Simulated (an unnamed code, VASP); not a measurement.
# One calculation of TiS2, two programs

```xyz
3
Lattice="3.4106 0.0000 0.0000 -1.7053 2.9537 0.0000 0.0000 0.0000 5.7387" Properties=species:S:1:pos:R:3 pbc="T T T"
Ti    0.0000    0.0000    0.0000
S     0.0000    1.9691    1.4055
S     1.7053    0.9846    4.3332
```

Alike in both runs: task single point; functional HSE06; k mesh 6 × 6 × 4; occupations fermi-dirac, width 0.02 eV; no spin polarisation.

|  | VASP | unnamed code |
| --- | --- | --- |
| version | VASP 6.6.1 | unnamed code |
| potentials or method | VASP PAW PBE potentials, release 64 (Ti_sv, S) | plane waves, PAW |
| plane-wave cutoff (eV) | 400 | 420 |
| valence electrons in the cell | 24 | 24 |

VASP gave:

| Quantity | Value |
| --- | --- |
| pressure (GPa) | -0.4 |
| traceless stress, the component that is largest in VASP (GPa) | 0.32 |
| rms of the force components (eV/Å) | 0.111 |

Q: What did the unnamed code give for the same quantities?

A: Pressure (GPa): 0.0; traceless stress, the component that is largest in VASP (GPa): 0.26; rms of the force components (eV/Å): 0.112.

Atom by atom the forces differ by 0.002 eV/Å (rms over components). With one functional, cell and mesh, what is left measures potentials, basis and numerics. The unnamed code's warnings: stress exchange threshold loose, stress scf threshold loose.

How long it took:

- unnamed code: 68 s of wall time on 2 threads of an Arm Neoverse V1, started by `dft run input.yaml --threads 2 --pin off --max-ram 2211MiB --backend cpu --events-out ev --progress --plain --runs-dir out`.

Each run was timed once on a host shared with other jobs, which can slow it. A time includes anything else that the run computed. The unnamed code was a development build.
